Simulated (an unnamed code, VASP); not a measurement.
GaSb: VASP beside the unnamed code

Contents of INCAR:

```
SYSTEM = GaSb
PREC     = Accurate       ! precision mode
ENCUT    = 520            ! plane-wave cutoff, eV
EDIFF    = 1E-6           ! SCF threshold, eV
ISMEAR   = 0              ! smearing method
SIGMA    = 0.1            ! smearing width, eV
LREAL    = .False.        ! projectors in reciprocal space
LASPH    = .True.         ! aspherical terms in the spheres
NELM     = 80             ! most SCF steps
ALGO     = Normal         ! electronic algorithm
ISIF     = 2              ! what is computed and relaxed
LWAVE    = .False.        ! write WAVECAR
LCHARG   = .False.        ! write CHGCAR
NBANDS   = 16             ! bands
```

KPOINTS

```
Automatic mesh
0
Gamma
  6 6 6
  0 0 0
```

POSCAR

```
GaSb
1.0
    0.0000000000      3.0686043200      3.0686043200
    3.0686043200      0.0000000000      3.0686043200
    3.0686043200      3.0686043200      0.0000000000
Ga Sb
1 1
Direct
    0.0000000000      0.0000000000      0.0000000000
    0.2500000000      0.2500000000      0.2500000000
```

Input for the unnamed code:

```yaml
crystal:
  lattice:
    - [0.0, 3.06860432, 3.06860432]
    - [3.06860432, 0.0, 3.06860432]
    - [3.06860432, 3.06860432, 0.0]
  atoms:
    - { symbol: Ga, position: [0.0, 0.0, 0.0] }
    - { symbol: Sb, position: [0.25, 0.25, 0.25] }
basis:
  ecutwfc: 600.0
kpoints:
  mp_grid: { grid: [6, 6, 6] }
hamiltonian:
  xc: lda
  pseudopotentials: { kind: paw, paw: { folder: soft_1 } }
scf:
  occupations: { method: gaussian, width: 0.1 }
output:
  forces: true
  stress: true
  eigenvalues: true
```

Alike in both runs: task single point; functional LDA; k mesh 6 × 6 × 6; occupations gaussian, width 0.1 eV; no spin polarisation.

|  | VASP | unnamed code |
| --- | --- | --- |
| version | VASP 6.6.1 | unnamed code |
| potentials or method | VASP PAW LDA potentials, release 64 (Ga_d, Sb), cutoff 520 eV | scalar-relativistic, plane waves, PAW |
| valence electrons in the cell | 18 | 28 |

```tsv
	VASP	unnamed code	unnamed code less VASP
gap on the k mesh at the Fermi level (eV)	none	none	-
pressure (GPa)	-1.9	-2.1	-0.16
```

LDA's correlation is that of Perdew and Zunger in VASP and of Perdew and Wang (1992) in the unnamed code. A gap of «none» marks a metal or a gap that the smearing closes. VASP's potentials hold 18 valence electrons a cell and the unnamed code's 28, so a difference there can come from the potentials and not from the codes.

Neither program's run includes spin-orbit coupling.

How long it took:

- unnamed code: 0.35 s of wall time on 4 threads of an AMD EPYC 9R45 (Zen 5), started by `dft run input.yaml --threads 4 --pin off --max-ram 10240MiB --backend cpu --events-out ev --progress --plain --runs-dir out`.

Each run was timed once on a host shared with other jobs, which can slow it. A run may also have computed things that aren't shown. The unnamed code was a development build.
